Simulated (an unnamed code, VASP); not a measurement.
## Mg2BeS3 in VASP and in the unnamed code

```
CELL_PARAMETERS angstrom
4.24101 0.00000 0.00000
-2.12051 3.67283 0.00000
0.00000 0.00000 6.70552
ATOMIC_POSITIONS crystal
Mg 0.33333 0.66667 0.27195
Mg 0.33333 0.66667 0.72805
Be 0.66667 0.33333 0.00000
S 0.66667 0.33333 0.50000
S 0.00000 0.00000 0.00000
S 0.00000 0.00000 0.50000
```

Change from the starting cell: species swapped into the Sr2Si3Ni type (P-6m2, No. 187).

Alike in both runs: functional PBE; k mesh 12 × 12 × 6; occupations gaussian, width 0.1 eV; no spin polarisation.

The unnamed code relaxed the structure, and its values are those at the end. VASP's run is a single point on that final structure, the one shown.

|  | VASP | unnamed code |
| --- | --- | --- |
| version | VASP 6.6.1 | unnamed code |
| potentials or method | VASP PAW PBE potentials, release 64 (Mg, Be, S) | scalar-relativistic, plane waves, PAW |
| plane-wave cutoff (eV) | 600 | 420 |
| valence electrons in the cell | 24 | 40 |

VASP gave:

```
gap on the k mesh at the Fermi level (eV) : none
pressure (GPa)                            : -0.2
```

What did the unnamed code give for the same quantities?

gap on the k mesh at the Fermi level (eV): none; pressure (GPa): 0.0.

A gap of «none» marks a metal or a gap that the smearing closes. VASP's potentials hold 24 valence electrons a cell and the unnamed code's 40, so a difference there can come from the potentials and not from the codes.

Run times:

|  | VASP | unnamed code |
| --- | --- | --- |
| wall time | not given | 84 s |
| run on | 1 core | 1 thread |
| processor | Intel Xeon Platinum 8259CL (Skylake/Cascade Lake) | Arm Neoverse V1 |
| launch command | `mpirun -np 1 vasp_std > vasp.out` | `dft run input.yaml --threads 1 --pin off --max-ram 2560MiB --backend cpu --events-out ev --progress --plain --runs-dir out` |

Each time is that of a single run on a host shared with other jobs, which can slow it. The unnamed code's time covers its whole relaxation, of 4 steps. The unnamed code was a development build.
